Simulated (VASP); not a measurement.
Runs of VASP 6.6.1 on HfV2. The structure is that of space group Fd-3m (No. 227), or close to it. The cells are those of the table. 

```csv
cell,further INCAR settings,gap on the mesh (eV),pressure (GPa)
"a = 4.946 Å, angles 60.0°, 6 atoms",ALGO = Fast; EDIFF = 1e-07; NBANDS = 45,none,(c)
"a = 5.104 Å, angles 60.0°, 6 atoms",ALGO = Fast; EDIFF = 1e-07; NBANDS = 45,none,-0.1
"a = 5.052 Å, angles 60.0°, 6 atoms",ALGO = Fast; EDIFF = 1e-07; NBANDS = 45,none,(a)
"a = 5.000 Å, angles 60.0°, 6 atoms",ALGO = Fast; EDIFF = 1e-06; NBANDS = 45,none,10.8
"a = 5.204 Å, angles 60.0°, 6 atoms",ALGO = Fast; EDIFF = 1e-06; NBANDS = 45,none,-8.2
"a = 5.104 Å, angles 60.0°, 6 atoms",ALGO = Fast; EDIFF = 1e-06; NBANDS = 45,none,(b)
"a = 4.891 Å, angles 60.0°, 6 atoms",ALGO = Fast; EDIFF = 1e-06; NBANDS = 45,none,25.4
"a = 5.269 Å, angles 60.0°, 6 atoms",ALGO = Fast; EDIFF = 1e-06; NBANDS = 45,none,-12.5
"a = 5.154 Å, angles 60.0°, 6 atoms",ALGO = Fast; EDIFF = 1e-06; NBANDS = 45,none,-4.5
```

Alike in all rows: task single point; level PBEsol; potentials or basis VASP PAW PBE potentials, release 64 (Hf_pv, V_sv); no spin polarisation; k mesh 8 × 8 × 8; cutoff (eV) 520; smearing gaussian 0.1 eV.

Problem. Estimate the missing entries.

Solution. (a) 4.9; (b) -0.3; (c) 17.6.

Caveats: the PAW data sets were made with another functional, which shifts forces and pressure a little; spin-orbit coupling is left out, which moves the levels of the heavy elements; the cell stands under pressure (at least some runs); the cell stands under tension (at least some runs).

A k mesh can miss the band edges, and the runs leave out spin-orbit coupling on Hf.

A gap of «none» marks levels without a gap at the run's occupations.

Cost: 9 timed runs behind this (PBEsol single point; inputs of 6 atoms) took 55 s to 2.5 min of wall time each (median 98 s), on one MPI rank of Intel Xeon 6975P-C (Granite Rapids). Launch command: `mpirun -np 1 vasp_std > vasp.out`. The hosts were shared with other jobs.
